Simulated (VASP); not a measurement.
CdTeH2: single point with PBE+D3(BJ)

The system is CdTeH2, a slab with vacuum.

```
CELL_PARAMETERS angstrom
4.67955 0.00000 0.00000
-2.33977 4.05261 0.00000
0.00000 0.00000 18.52995
ATOMIC_POSITIONS crystal
Cd 0.33333 0.66667 0.24447
Te 0.66667 0.33333 0.21587
H 0.94331 0.05669 0.28602
H 0.05669 0.94331 0.28602
```

| Item | Value |
| --- | --- |
| Program | VASP 6.6.1 |
| Task | single point |
| Functional | PBE |
| Dispersion | D3(BJ) |
| Potentials or basis | VASP PAW PBE potentials, release 64 (Cd, Te, H) |
| Cutoff | 400 eV |
| k mesh | 6 × 6 × 1 |
| Occupations | gaussian, width 0.05 eV |
| Spin | no spin polarisation |

```json
{
  "Largest force": "2.720 eV/Å",
  "Band gap on the k mesh": "1.90 eV",
  "Dispersion energy per atom": "-0.122 eV"
}
```

Forces in eV/Å, atoms in the order of the input:
```
Cd   0.105 -0.061 -0.324
Te   0.060 -0.035 -0.298
H    2.173 -1.255  0.296
H   -2.339  1.350  0.326
```

Levels at points of the mesh, in eV from the valence-band top:
```tsv
k point	band 6	band 7	band 8	band 9	band 10	band 11	band 12	band 13	band 14	band 15
(0.00, 0.00, 0.00)	-7.53	-4.94	-0.29	0.00	0.00	1.90	3.47	4.04	4.94	5.42
(0.50, 0.00, 0.00)	-7.52	-5.49	-2.57	-1.40	-0.23	2.40	4.87	5.93	6.41	6.82
(0.50, 0.50, 0.00)	-7.55	-5.40	-2.79	-1.17	-0.39	2.30	4.82	6.23	6.83	7.35
```

It took 100 s on 1 thread of Intel(R) Xeon(R) Platinum 8488C (Sapphire Rapids), on a shared host, peak memory 0.38 GiB.

Caveat: spin-orbit coupling is left out, which moves the levels of the heavy elements.
